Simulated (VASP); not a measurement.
# C (P-1) in VASP: single point with r2SCAN

Aim: the single point of C with r2SCAN.

Everything below comes from runs of VASP 6.6.1. Logs are shortened: lines on timing, memory, paths and dates and some standing lists are left out, and cuts for length are marked.

### 1 The cell of the first run

The typed cell holds 2 atoms: a = 3.782 Å, b = 3.779 Å, c = 3.784 Å, α = 37.72°, β = 38.13°, γ = 38.18°.

### 2 Single point, r2SCAN (atoms moved at random and the cell strained at random)

Contents of POSCAR:

```
C
1.0
    1.2393930501      0.7101018464      3.5023938227
   -1.2336087893      0.6947139232      3.5034754962
   -0.0104342020     -1.4220833592      3.5064133123
C
2
Direct
    0.1975326815      0.0379574070      0.2325958283
    0.8024673185      0.9620425930      0.7674041717
```

Contents of INCAR.step1:

```
ALGO = Normal ; EDIFF = 1E-4
ENCUT = 520 ; GGA = PE
ISMEAR = 0 ; LASPH = True
LCHARG = False ; LREAL = False
LWAVE = True ; NBANDS = 11
NELM = 60 ; PREC = Accurate
SIGMA = 0.05
```

Contents of INCAR.step2:

```
ALGO = Normal ; EDIFF = 1E-6
ENCUT = 520 ; ISIF = 2
ISMEAR = 0 ; ISTART = 1
LASPH = True ; LCHARG = True
LELF = True ; LMIXTAU = True
LREAL = False ; LVHAR = True
LWAVE = False ; METAGGA = R2SCAN
NBANDS = 11 ; NELM = 60
PREC = Accurate ; SIGMA = 0.05
```

Contents of KPOINTS:

```
k-points
0
Gamma
  12 12 12
```

Potentials or basis: VASP PAW PBE potentials, release 64 (C).

Command:

```sh
$ cat potpaw_PBE.64/C/POTCAR > POTCAR
$ cp INCAR.step1 INCAR
$ mpirun -np 1 vasp_std > vasp.out
$ cp INCAR.step2 INCAR
$ mpirun -np 1 vasp_std > vasp.out
```

OUTCAR:

```text
EDIFF = 1E-6
   ENCUT = 520
   ISIF = 2
   ISMEAR = 0
   ISTART = 1
   LASPH = True
   LREAL = False
   METAGGA = R2SCAN
   NELM = 60
   PREC = Accurate

 ion  position               nearest neighbor table
   1  0.198  0.038  0.233-   2 1.19   2 1.36   2 1.93
   2  0.802  0.962  0.767-   1 1.19   1 1.36   1 1.93

  LATTYP: Found a triclinic cell.
 ALAT       =     2.4730499501
 B/A-ratio  =     0.9885726110
 C/A-ratio  =     1.5294770063
 COS(alpha) =     0.0025025345
 COS(beta)  =     0.3284241455
 COS(gamma) =     0.4949212607

  Lattice vectors:

 A1 = (  -2.4730018394,  -0.0153879232,   0.0010816735)
 A2 = (  -1.2231745873,   2.1167972824,  -0.0029378161)
 A3 = (  -1.2393930501,  -0.7101018464,  -3.5023938227)

Analysis of symmetry for initial positions (statically):
=====================================================================
 Subroutine PRICEL returns:
 Original cell was already a primitive cell.

 Routine SETGRP: Setting up the symmetry group for a
 triclinic supercell.

 Subroutine GETGRP returns: Found  2 space group operations
 (whereof  2 operations were pure point group operations)
 out of a pool of  2 trial point group operations.

The static configuration has the point symmetry S_2 .

Analysis of symmetry for dynamics (positions and initial velocities):
=====================================================================
 Subroutine PRICEL returns:
 Original cell was already a primitive cell.

 Routine SETGRP: Setting up the symmetry group for a
 triclinic supercell.

 Subroutine GETGRP returns: Found  2 space group operations
 (whereof  2 operations were pure point group operations)
 out of a pool of  2 trial point group operations.

The dynamic configuration has the point symmetry S_2 .

 Subroutine INISYM returns: Found  2 space group operations
 (whereof  2 operations are pure point group operations),
 and found     1 'primitive' translations

----------------------------------------------------------------------------------------

                                     Primitive cell

  volume of cell :      18.4093

  direct lattice vectors                    reciprocal lattice vectors
     1.239393050  0.710101846  3.502393823     0.402959034  0.232979496  0.095687755
    -1.233608789  0.694713923  3.503475496    -0.405806412  0.238052080  0.095338343
    -0.010434202 -1.422083359  3.506413312     0.002969298 -0.470565056  0.094355176

  length of vectors
     3.782473034  3.778724472  3.783829313     0.475196354  0.480038578  0.479940817

  position of ions in fractional coordinates (direct lattice)
     0.197532682  0.037957407  0.232595828
     0.802467318  0.962042593  0.767404172

  ion indices of the primitive-cell ions
   primitive index   ion index
                 1           1
                 2           2

----------------------------------------------------------------------------------------

 KPOINTS: k-points

Automatic generation of k-mesh.
 Grid dimensions read from file:
 generate k-points for:   12   12   12

 Generating k-lattice:

  Cartesian coordinates                     Fractional coordinates (reciprocal lattice)
     0.033579920  0.019414958  0.007973980     0.083333333  0.000000000  0.000000000
    -0.033817201  0.019837673  0.007944862     0.000000000  0.083333333  0.000000000
     0.000247442 -0.039213755  0.007862931     0.000000000  0.000000000  0.083333333

  Length of vectors
     0.039599696  0.040003215  0.039995068

  Shift w.r.t. Gamma in fractional coordinates (k-lattice)
     0.000000000  0.000000000  0.000000000

 Subroutine IBZKPT returns following result:
 ===========================================

 Found    868 irreducible k-points:

 Following reciprocal coordinates:
            Coordinates               Weight
  0.000000  0.000000  0.000000      1.000000
  0.083333 -0.000000  0.000000      2.000000
  0.166667  0.000000  0.000000      2.000000
  0.250000 -0.000000  0.000000      2.000000
  0.333333  0.000000  0.000000      2.000000
  0.416667 -0.000000 -0.000000      2.000000
[... 16 lines left out ...]
  0.250000  0.166667 -0.000000      2.000000
  0.333333  0.166667  0.000000      2.000000
 [... further k-points ...]
   k-points           NKPTS =    868   k-points in BZ     NKDIM =    868   number of bands    NBANDS=     11
   number of dos      NEDOS =    301   number of ions     NIONS =      2
   total plane-waves  NPLWV =  21952
   dimension x,y,z NGX =    28 NGY =   28 NGZ =   28
   dimension x,y,z NGXF=    56 NGYF=   56 NGZF=   56
   ions per type =               2
   NGX,Y,Z   is equivalent  to a cutoff of  12.31, 12.32, 12.30 a.u.
   NGXF,Y,Z  is equivalent  to a cutoff of  24.61, 24.64, 24.60 a.u.
 SYSTEM =  unknown system
   PREC   = accura    normal or accurate (medium, high low for compatibility)
   ISTART =      1    job   : 0-new  1-cont  2-samecut
   ICHARG =      0    charge: 1-file 2-atom 10-const
   ISPIN  =      1    spin polarized calculation?
   LNONCOLLINEAR =      F non collinear calculations
   LSORBIT =      F    spin-orbit coupling
   LASPH  =      T    aspherical Exc in radial PAW
   ENCUT  =  520.0 eV  38.22 Ry    6.18 a.u.   7.03  7.03  7.04*2*pi/ulx,y,z
   NELM   =     60;   NELMIN=  2; NELMDL=  0     # of ELM steps
   EDIFF  = 0.1E-05   stopping-criterion for ELM
   LREAL  =      F    real-space projection
   EDIFFG = 0.1E-04   stopping-criterion for IOM
   NSW    =      0    number of steps for IOM
   IBRION =     -1    ionic relax: 0-MD 1-quasi-New 2-CG
   NFREE  =      0    steps in history (QN), initial steepest desc. (CG)
   ISIF   =      2    stress and relaxation
   ISYM   =      2    0-nonsym 1-usesym 2-fastsym
   POTIM  = 0.5000    time-step for ionic-motion
   TEBEG  =    0.0;   TEEND  =   0.0 temperature during run
   PSTRESS=    0.0 pullay stress
   NELECT =       8.0000    total number of electrons
   NUPDOWN=      -1.0000    fix difference up-down
   EMIN   =  10.00;   EMAX   =-10.00  energy-range for DOS
   EFERMI =   0.00;   METHOD = LEGACY
   ISMEAR =     0;   SIGMA  =   0.05  broadening in eV -4-tet -1-fermi 0-gaus
   EFERMI_NEDOS =   21; number of points for ismear=-14 and -15
   IALGO  =     38    algorithm
   IMIX   =      4    mixing-type and parameters
     AMIX     =   0.40;   BMIX     =  1.00
     AMIX_MAG =   1.60;   BMIX_MAG =  1.00
  volume/ion in A,a.u.               =       9.20        62.12
  Fermi-wavevector in a.u.,A,eV,Ry     =   1.240012  2.343283 20.920718  1.537629
  Thomas-Fermi vector in A             =   2.374471
   LORBIT       =      0    0 simple, 1 ext, 2 COOP (PROOUT), +10 PAW based schemes
   METAGGA = R2SCAN    functional components
   LHFCALC =     F    Hartree Fock is set to
   AEXX    =    0.0000 exact exchange contribution
   IVDW    =     0    specifies the selected vdW correction
   LEPSILON=     F    determine dielectric tensor
   LRPA    =     F    only Hartree local field effects (RPA)
 non-spin polarized calculation
 Gauss-broadening in eV      SIGMA  =   0.05
  energy-cutoff  :      520.00
  volume of cell :       18.41
 maximum number of plane-waves:       508
   NGX = 13   NGY = 13   NGZ = 13

 number of electron       8.0000000 magnetization

 Free energy of the ion-electron system (eV)
  ---------------------------------------------------
  ext. energy  EPLUGINS =         0.00000000
  ---------------------------------------------------
  free energy    TOTEN  =       -16.17941419 eV

  energy without entropy =      -16.17900860  energy(sigma->0) =      -16.17921139

 E-fermi :   4.5888     XC(G=0): -10.8111

 val. band max:        4.5885053785   @ k =  -0.3333   0.1667   0.1667
 cond. band min:       4.5891172622   @ k =  -0.2500   0.2500   0.2500
 fundamental gap:      0.0006118837
 Fermi energy:         4.5887861684

 k-point     1 :       0.0000    0.0000    0.0000
  band No.  band energies     occupation
      1     -16.8196      2.00000
      2      -4.5395      2.00000
      3      -3.2768      2.00000
      4       5.2440      0.00000
      5       7.3027      0.00000
      6      10.6584      0.00000
      7      16.4173      0.00000
      8      17.7695      0.00000
      9      22.6851      0.00000
     10      24.7727      0.00000
     11      28.0901      0.00000

 k-point     2 :       0.0833   -0.0000    0.0000
  band No.  band energies     occupation
      1     -16.6586      2.00000
      2      -4.8142      2.00000
      3      -3.0623      2.00000
      4       5.1859      0.00000
      5       7.4115      0.00000
      6       9.7995      0.00000
      7      16.6433      0.00000
      8      17.2313      0.00000
      9      23.1161      0.00000
     10      25.5724      0.00000
     11      27.8693      0.00000

 k-point     3 :       0.1667    0.0000    0.0000
  band No.  band energies     occupation
      1     -16.1797      2.00000
      2      -5.5506      2.00000
      3      -2.4853      2.00000
      4       4.9047      0.00000
      5       7.3179      0.00000
      6       8.6527      0.00000
      7      14.9204      0.00000
      8      18.0849      0.00000
      9      24.2010      0.00000
     10      26.2119      0.00000
     11      28.7007      0.00000
[... 267 lines left out ...]
 k-point    23 :       0.2500    0.1667   -0.0000
  band No.  band energies     occupation
      1     -15.7001      2.00000
      2      -6.2542      2.00000
      3      -2.0158      2.00000
      4       4.2186      2.00000
      5       7.7211      0.00000
      6       8.5868      0.00000
      7      13.5250      0.00000
      8      19.1461      0.00000
      9      23.0333      0.00000
     10      26.1707      0.00000
     11      28.0808      0.00000

 k-point    24 :       0.3333    0.1667    0.0000
  band No.  band energies     occupation
      1     -14.9535      2.00000
      2      -7.1395      2.00000
      3      -1.0898      2.00000
      4       2.5806      2.00000
      5       7.7131      0.00000
      6       8.3190      0.00000
      7      13.2576      0.00000
      8      20.5210      0.00000
      9      22.8198      0.00000
     10      24.0321      0.00000
     11      28.1032      0.00000

 [... further k-points ...]

------------------------ aborting loop because EDIFF is reached ----------------------------------------

  FORCE on cell =-STRESS in cart. coord.  units (eV):
  Direction    XX          YY          ZZ          XY          YZ          ZX
  --------------------------------------------------------------------------------------
  -------------------------------------------------------------------------------------
  Total        5.7153698     10.6819669     -0.1923373      0.7879686     -2.6266338     -0.0164603
  in kB      497.4139456    929.6615070    -16.7392968     68.5776383   -228.5983827     -1.4325569
  external PRESSURE =     470.1120519 kB  Pullay stress =       0.0000000 kB

 VOLUME and BASIS-vectors are now :
 -----------------------------------------------------------------------------
  energy-cutoff  :      520.00
  volume of cell :       18.41
      direct lattice vectors                 reciprocal lattice vectors
     1.239393050  0.710101846  3.502393823     0.402959034  0.232979496  0.095687755
    -1.233608789  0.694713923  3.503475496    -0.405806412  0.238052080  0.095338343
    -0.010434202 -1.422083359  3.506413312     0.002969298 -0.470565056  0.094355176

 POSITION                                       TOTAL-FORCE (eV/Angst)
 -----------------------------------------------------------------------------------
      0.19557     -0.16413      1.64040        -0.005616     11.412491      0.279488
     -0.20022      0.14687      8.87189         0.005616    -11.412491     -0.279488
 -----------------------------------------------------------------------------------
    total drift:                               -0.000000      0.000000      0.000000

  FREE ENERGIE OF THE ION-ELECTRON SYSTEM (eV)
  ---------------------------------------------------
  free  energy   TOTEN  =       -16.1794141864 eV

  energy  without entropy=      -16.1790085999  energy(sigma->0) =      -16.17921139
```

It took 39 min on 1 thread of Intel Xeon 8259CL, shared host; peak memory 0.24 GiB.

Results:

- Free energy: -16.1794 eV
- Pressure: 47.0 GPa
- Largest force: 11.416 eV/Å
- Band gap on the k mesh: zero (bands 4 and 5 overlap by 2.75 eV)

Forces in eV/Å, atoms in the order of the input:
```
C    -0.006  11.412   0.279
C     0.006 -11.412  -0.279
```

Caveat: the cell differs from its parent crystal (atoms moved at random and the cell strained at random); the stress differs along the axes, from -2 to 93 GPa; the PAW data sets were made with another functional, which shifts forces and pressure a little.
